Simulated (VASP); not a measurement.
Write the native input for VASP 6.6.1 that does the following.

```
Task                   : single point
Functional             : LDA
Potentials or basis    : VASP PAW LDA potentials, release 64 (Si, C)
Cutoff                 : 520 eV
k mesh                 : 12 × 12 × 1
Occupations            : gaussian, width 0.03 eV
Spin                   : no spin polarisation
Dipole correction      : yes
Further INCAR settings : ALGO = Normal; EDIFF = 1e-06; NBANDS = 11; NELMDL = -8
```

The structure of SiC lies in POSCAR:

```
SiC
1.0
    3.0665695329      0.0000000000      0.0000000000
   -1.5332847665      2.6557271180      0.0000000000
    0.0000000000      0.0000000000     23.8000000000
Si C
1 1
Direct
    0.3333333333      0.6666666667      0.2941176471
    0.6666666667      0.3333333333      0.2941176471
```

These files were run (other wordings do the same):

INCAR

```
  ALGO = Normal
  DIPOL = 0.5 0.5 0.294
  EDIFF = 1E-6
  ENCUT = 520
  GGA = CA
  GGA_COMPAT = False
  IDIPOL = 3
  ISIF = 2
  ISMEAR = 0
  LASPH = True
  LCHARG = False
  LDIPOL = True
  LREAL = False
  LWAVE = False
  NBANDS = 11
  NELM = 120
  NELMDL = -8
  PREC = Accurate
  SIGMA = 0.03
```

KPOINTS

```
k-points
0
Gamma
  12 12 1
```

Potentials or basis: VASP PAW LDA potentials, release 64 (Si, C).

Launch:

```bash
$ cat potpaw_LDA.64/Si/POTCAR potpaw_LDA.64/C/POTCAR > POTCAR
$ mpirun -np 1 vasp_std > vasp.out
```

Results of the run:

| Quantity | Value |
| --- | --- |
| Band gap on the k mesh | 2.52 eV (least direct gap 2.59 eV) |

Wall time 2.1 min on 1 thread of AMD EPYC 7571, on a shared host, peak memory 0.22 GiB.
